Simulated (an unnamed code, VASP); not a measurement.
# Te: VASP beside the unnamed code

```
Te
1.0
    -1.83080    1.83080    1.83080
     1.83080   -1.83080    1.83080
     1.83080    1.83080   -1.83080
Te
1
Direct
  0.00000 0.00000 0.00000
```

Change from the starting cell: volume scaled by 0.92, LAPW.

Alike in both runs: task single point; functional LDA; k mesh 15 × 15 × 15; occupations fermi-dirac, width 0.1 eV; no spin polarisation.

|  | VASP | unnamed code |
| --- | --- | --- |
| version | VASP 6.6.1 | unnamed code |
| potentials or method | VASP PAW LDA potentials, release 64 (Te), cutoff 520 eV | all-electron LAPW, scalar-relativistic |

The unnamed code gave:

| Item | Value |
| --- | --- |
| pressure (GPa) | 6.8 |

Q: Estimate VASP's values.

A: Pressure (GPa): 6.9.

LDA's correlation is that of Perdew and Zunger in VASP and of Perdew and Wang (1992) in the unnamed code. The unnamed code ran all-electron here, and VASP with PAW potentials.

Spin-orbit coupling is off throughout.

Cost of the runs:

|  | VASP | unnamed code |
| --- | --- | --- |
| wall time | not given | 8.5 s |
| run on | 1 core | 1 thread |
| processor | AMD EPYC 7R43 (Zen 3) | Arm Neoverse V1 |
| launch command | `mpirun -np 1 vasp_std > vasp.out` | `dft run input.yaml --threads 1 --pin off --max-ram 2048MiB --backend cpu --events-out ev --progress --plain --runs-dir out` |

Each time is that of a single run on a host shared with other jobs, which can slow it. A time includes anything else that the run computed. The unnamed code was a development build. These times show the scale of the cost.
